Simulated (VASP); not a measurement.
# Os (Cmce) in VASP: notebook, part 2 of 2

VASP 6.6.1. Earlier steps stand in the parts before.

## (3) Single point, PBE

This run uses another cell than the first one, of 15.46 Å³/atom.

The input, INCAR:

```
SYSTEM = Os
PREC = Accurate ; ENCUT = 520
EDIFF = 1E-7 ; ISMEAR = 0
SIGMA = 0.1 ; LREAL = .False.
LASPH = .True. ; NELM = 100
ALGO = Normal ; ISIF = 2
LWAVE = .False. ; LCHARG = .False.
GGA = PE ; NBANDS = 24
```

The input, KPOINTS:

```
regular mesh
0
Gamma
  18 18 10
  0 0 0
```

The input, POSCAR:

```
Os
1.0
    1.3783225218     -4.7612171700      0.0000000000
    1.3783225218      4.7612171700      0.0000000000
    0.0000000000      0.0000000000      4.7110187739
Os
4
Direct
    0.1260300156      0.8739699844      0.0182416835
    0.6260300156      0.3739699844      0.4817583165
    0.8739699844      0.1260300156      0.9817583165
    0.3739699844      0.6260300156      0.5182416835
```

Potentials or basis: VASP PAW PBE potentials, release 64 (Os).

On the command line:

```sh
cat potpaw_PBE.64/Os/POTCAR > POTCAR
mpirun -np 1 vasp_std > vasp.out
```

OUTCAR:

```text
SYSTEM = Os
   PREC = Accurate
   ENCUT = 520
   EDIFF = 1E-7
   ISMEAR = 0
   LREAL = .False.
   LASPH = .True.
   NELM = 100
   ISIF = 2
   GGA = PE

 ion  position               nearest neighbor table
   1  0.126  0.874  0.018-   3 2.41   2 2.58   2 2.58   3 2.74   3 2.74   2 2.88   2 2.88   4 3.34
                             4 3.34
   2  0.626  0.374  0.482-   4 2.41   1 2.58   1 2.58   4 2.74   4 2.74   1 2.88   1 2.88   3 3.34
                             3 3.34
   3  0.874  0.126  0.982-   1 2.41   4 2.58   4 2.58   1 2.74   1 2.74   4 2.88   4 2.88   2 3.34
                             2 3.34
   4  0.374  0.626  0.518-   2 2.41   3 2.58   3 2.58   2 2.74   2 2.74   3 2.88   3 2.88   1 3.34
                             1 3.34

  LATTYP: Found a base centered orthorhombic cell.
 ALAT       =     2.7566450436
 B/A-ratio  =     3.4543563605
 C/A-ratio  =     1.7089682202

  Lattice vectors:

 A1 = (   1.3783225218,  -4.7612171700,   0.0000000000)
 A2 = (   1.3783225218,   4.7612171700,   0.0000000000)
 A3 = (   0.0000000000,   0.0000000000,   4.7110187739)

Analysis of symmetry for initial positions (statically):
=====================================================================
 Subroutine PRICEL returns:
 Original cell was already a primitive cell.

 Routine SETGRP: Setting up the symmetry group for a
 base centered orthorhombic supercell.

 Subroutine GETGRP returns: Found  8 space group operations
 (whereof  4 operations were pure point group operations)
 out of a pool of  8 trial point group operations.

The static configuration has the point symmetry C_2h.
 The point group associated with its full space group is D_2h.

Analysis of symmetry for dynamics (positions and initial velocities):
=====================================================================
 Subroutine PRICEL returns:
 Original cell was already a primitive cell.

 Routine SETGRP: Setting up the symmetry group for a
 base centered orthorhombic supercell.

 Subroutine GETGRP returns: Found  8 space group operations
 (whereof  4 operations were pure point group operations)
 out of a pool of  8 trial point group operations.

The dynamic configuration has the point symmetry C_2h.
 The point group associated with its full space group is D_2h.

 Subroutine INISYM returns: Found  8 space group operations
 (whereof  4 operations are pure point group operations),
 and found     1 'primitive' translations

----------------------------------------------------------------------------------------

                                     Primitive cell

  volume of cell :      61.8321

  direct lattice vectors                    reciprocal lattice vectors
     1.378322522 -4.761217170  0.000000000     0.362759798 -0.105015164  0.000000000
     1.378322522  4.761217170  0.000000000     0.362759798  0.105015164  0.000000000
     0.000000000  0.000000000  4.711018774     0.000000000  0.000000000  0.212268311

  length of vectors
     4.956708778  4.956708778  4.711018774     0.377654413  0.377654413  0.212268311

  position of ions in fractional coordinates (direct lattice)
     0.126030016  0.873969984  0.018241684
     0.626030016  0.373969984  0.481758316
     0.873969984  0.126030016  0.981758316
     0.373969984  0.626030016  0.518241684

[... 32 lines left out ...]

 Following reciprocal coordinates:
            Coordinates               Weight
  0.000000  0.000000  0.000000      1.000000
  0.055556 -0.000000  0.000000      4.000000
  0.111111 -0.000000  0.000000      4.000000
  0.166667  0.000000  0.000000      4.000000
  0.222222 -0.000000  0.000000      4.000000
  0.277778  0.000000  0.000000      4.000000
[... 16 lines left out ...]
 -0.277778  0.055556  0.000000      4.000000
 -0.222222  0.055556  0.000000      4.000000
 [... further k-points ...]
   k-points           NKPTS =    546   k-points in BZ     NKDIM =    546   number of bands    NBANDS=     24
   number of dos      NEDOS =    301   number of ions     NIONS =      4
   total plane-waves  NPLWV =  57600
   dimension x,y,z NGX =    40 NGY =   40 NGZ =   36
   dimension x,y,z NGXF=    80 NGYF=   80 NGZF=   72
   ions per type =               4
   NGX,Y,Z   is equivalent  to a cutoff of  13.42, 13.42, 12.70 a.u.
   NGXF,Y,Z  is equivalent  to a cutoff of  26.83, 26.83, 25.41 a.u.
 SYSTEM =  Os
   PREC   = accura    normal or accurate (medium, high low for compatibility)
   ISTART =      0    job   : 0-new  1-cont  2-samecut
   ICHARG =      2    charge: 1-file 2-atom 10-const
   ISPIN  =      1    spin polarized calculation?
   LNONCOLLINEAR =      F non collinear calculations
   LSORBIT =      F    spin-orbit coupling
   LASPH  =      T    aspherical Exc in radial PAW
   ENCUT  =  520.0 eV  38.22 Ry    6.18 a.u.   9.22  9.22  8.76*2*pi/ulx,y,z
   NELM   =    100;   NELMIN=  2; NELMDL= -5     # of ELM steps
   EDIFF  = 0.1E-06   stopping-criterion for ELM
   LREAL  =      F    real-space projection
   EDIFFG = 0.1E-05   stopping-criterion for IOM
   NSW    =      0    number of steps for IOM
   IBRION =     -1    ionic relax: 0-MD 1-quasi-New 2-CG
   NFREE  =      0    steps in history (QN), initial steepest desc. (CG)
   ISIF   =      2    stress and relaxation
   ISYM   =      2    0-nonsym 1-usesym 2-fastsym
   POTIM  = 0.5000    time-step for ionic-motion
   TEBEG  =    0.0;   TEEND  =   0.0 temperature during run
   PSTRESS=    0.0 pullay stress
   NELECT =      32.0000    total number of electrons
   NUPDOWN=      -1.0000    fix difference up-down
   EMIN   =  10.00;   EMAX   =-10.00  energy-range for DOS
   EFERMI =   0.00;   METHOD = LEGACY
   ISMEAR =     0;   SIGMA  =   0.10  broadening in eV -4-tet -1-fermi 0-gaus
   EFERMI_NEDOS =   21; number of points for ismear=-14 and -15
   IALGO  =     38    algorithm
   IMIX   =      4    mixing-type and parameters
     AMIX     =   0.40;   BMIX     =  1.00
     AMIX_MAG =   1.60;   BMIX_MAG =  1.00
  volume/ion in A,a.u.               =      15.46       104.32
  Fermi-wavevector in a.u.,A,eV,Ry     =   1.314378  2.483814 23.505281  1.727589
  Thomas-Fermi vector in A             =   2.444635
   LORBIT       =      0    0 simple, 1 ext, 2 COOP (PROOUT), +10 PAW based schemes
   GGA     = PE    functional components
   LHFCALC =     F    Hartree Fock is set to
   AEXX    =    0.0000 exact exchange contribution
   IVDW    =     0    specifies the selected vdW correction
   LEPSILON=     F    determine dielectric tensor
   LRPA    =     F    only Hartree local field effects (RPA)
 non-spin polarized calculation
 Gauss-broadening in eV      SIGMA  =   0.10
  energy-cutoff  :      520.00
  volume of cell :       61.83
 maximum number of plane-waves:      1685
 NGX is ok and might be reduce to    40

 number of electron      32.0000000 magnetization

 Free energy of the ion-electron system (eV)
  ---------------------------------------------------
  ext. energy  EPLUGINS =         0.00000000
  ---------------------------------------------------
  free energy    TOTEN  =       -41.85190566 eV

  energy without entropy =      -41.83291186  energy(sigma->0) =      -41.84240876

 E-fermi :   8.0005     XC(G=0): -13.4036

 val. band max:        7.9990346366   @ k =   0.1111  -0.0000   0.2000
 cond. band min:       8.0009707617   @ k =  -0.2778   0.0556   0.0000
 fundamental gap:      0.0019361251
 Fermi energy:         8.0004531958

 k-point     1 :       0.0000    0.0000    0.0000
  band No.  band energies     occupation
      1      -1.9593      2.00000
      2       1.0393      2.00000
      3       1.2604      2.00000
      4       1.5259      2.00000
      5       2.3504      2.00000
      6       2.9631      2.00000
[... 637 lines left out ...]
     23      12.9320      0.00000
     24      14.5988      0.00000

 [... further k-points ...]

------------------------ aborting loop because EDIFF is reached ----------------------------------------

  FORCE on cell =-STRESS in cart. coord.  units (eV):
  Direction    XX          YY          ZZ          XY          YZ          ZX
  --------------------------------------------------------------------------------------
  -------------------------------------------------------------------------------------
  Total       -0.0098589     -0.3267943     -0.0835022      0.0000000     -0.0000000      0.0000000
  in kB       -0.2554607     -8.4678163     -2.1636901      0.0000000     -0.0000000      0.0000000
  external PRESSURE =      -3.6289890 kB  Pullay stress =       0.0000000 kB

 VOLUME and BASIS-vectors are now :
 -----------------------------------------------------------------------------
  energy-cutoff  :      520.00
  volume of cell :       61.83
      direct lattice vectors                 reciprocal lattice vectors
     1.378322522 -4.761217170  0.000000000     0.362759798 -0.105015164  0.000000000
     1.378322522  4.761217170  0.000000000     0.362759798  0.105015164  0.000000000
     0.000000000  0.000000000  4.711018774     0.000000000  0.000000000  0.212268311

 POSITION                                       TOTAL-FORCE (eV/Angst)
 -----------------------------------------------------------------------------------
      1.37832      3.56110      0.08594         0.000000      0.109107      0.036202
      1.37832     -1.20011      2.26957         0.000000      0.109107     -0.036202
      1.37832     -3.56110      4.62508         0.000000     -0.109107     -0.036202
      1.37832      1.20011      2.44145         0.000000     -0.109107      0.036202
 -----------------------------------------------------------------------------------
    total drift:                                0.000000     -0.000000      0.000000

  FREE ENERGIE OF THE ION-ELECTRON SYSTEM (eV)
  ---------------------------------------------------
  free  energy   TOTEN  =       -41.8519056606 eV

  energy  without entropy=      -41.8329118614  energy(sigma->0) =      -41.84240876
```

OSZICAR:

```text
N       E                     dE             d eps       ncg     rms          rms(c)
DAV:   1     0.223850724216E+03    0.22385E+03   -0.14552E+04 26208   0.127E+03
DAV:   2    -0.275081646638E+02   -0.25136E+03   -0.23118E+03 27984   0.424E+02
DAV:   3    -0.437533175116E+02   -0.16245E+02   -0.14529E+02 33664   0.832E+01
DAV:   4    -0.442137034935E+02   -0.46039E+00   -0.45701E+00 27280   0.168E+01
DAV:   5    -0.442216436408E+02   -0.79401E-02   -0.79366E-02 32288   0.168E+00    0.271E+01
DAV:   6    -0.423523561270E+02    0.18693E+01   -0.23821E+00 30128   0.967E+00    0.125E+01
DAV:   7    -0.418659970463E+02    0.48636E+00   -0.14855E+00 34336   0.759E+00    0.927E-01
DAV:   8    -0.418546414352E+02    0.11356E-01   -0.23387E-02 26816   0.107E+00    0.463E-01
DAV:   9    -0.418519048330E+02    0.27366E-02   -0.39138E-03 29272   0.487E-01    0.674E-02
DAV:  10    -0.418519336299E+02   -0.28797E-04   -0.94768E-05 31456   0.611E-02    0.172E-02
DAV:  11    -0.418519108255E+02    0.22804E-04   -0.55443E-06 29840   0.204E-02    0.537E-03
DAV:  12    -0.418519055775E+02    0.52480E-05   -0.11400E-06 28160   0.933E-03    0.104E-03
DAV:  13    -0.418519056606E+02   -0.83116E-07   -0.36895E-08 16168   0.133E-03
   1 F= -.41851906E+02 E0= -.41842409E+02  d E =-.189938E-01
```

Wall time 9.8 min (1 thread of AMD EPYC 9R45 (Zen 5), shared host); peak memory 0.66 GiB.

What came out:

```
Free energy            : -41.8519 eV
Pressure               : -0.4 GPa
Largest force          : 0.115 eV/Å
Band gap on the k mesh : zero (bands 16 and 17 overlap by 1.97 eV)
```

Forces on the atoms (eV/Å):
```
Os   0.000  0.109  0.036
Os   0.000  0.109 -0.036
Os   0.000 -0.109 -0.036
Os   0.000 -0.109  0.036
```

Levels at points of the mesh, in eV from the Fermi level:
```
           k point  band 14  band 15  band 16  band 17  band 18  band 19
(0.00, 0.00, 0.00)    -0.68    -0.67    -0.41    -0.09     0.30     0.42
(0.50, 0.00, 0.00)    -1.46    -0.46    -0.46     0.60     0.60     2.34
(0.50, 0.50, 0.00)    -1.52    -1.47    -0.83     0.60     1.47     2.24
(0.00, 0.00, 0.50)    -1.17    -0.68    -0.68     0.03     0.03     0.73
(0.50, 0.00, 0.50)    -0.66     1.10     1.10     2.47     2.47     2.73
(0.50, 0.50, 0.50)    -1.60    -1.25    -1.25    -0.76    -0.76     0.72
```

Caveat: spin-orbit coupling is left out, which moves the levels of the heavy elements.

The gap in the log of VASP goes by the Fermi energy; the results here count the filled bands.